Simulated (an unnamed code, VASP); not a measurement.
## Nb in VASP and in the unnamed code

```
CELL_PARAMETERS angstrom
2.80414 0.00000 0.00000
-1.40207 2.42846 0.00000
0.00000 0.00000 10.36402
ATOMIC_POSITIONS crystal
Nb 0.00000 0.00000 0.00000
Nb 0.00000 0.00000 0.50000
Nb 0.33333 0.66667 0.25000
Nb 0.66667 0.33333 0.75000
```

Alike in both runs: task single point; functional LDA; k mesh 15 × 15 × 4; occupations fermi-dirac, width 0.1 eV; no spin polarisation.

```csv
,VASP,unnamed code
version,VASP 6.6.1,unnamed code
potentials or method,"VASP PAW LDA potentials, release 64 (Nb_sv)","plane waves (420 eV) with PAW, scalar-relativistic"
plane-wave cutoff (eV),520,420
valence electrons in the cell,52,52
```

|  | VASP | unnamed code | unnamed code less VASP |
| --- | --- | --- | --- |
| pressure (GPa) | -0.1 | 0.0 | +0.12 |
| traceless stress, the component that is largest in VASP (GPa) | 0.12 | 0.09 | -0.022 |

The unnamed code warns that its potentials were made for another functional, while VASP's fit it. LDA's correlation is that of Perdew and Zunger in VASP and of Perdew and Wang (1992) in the unnamed code.
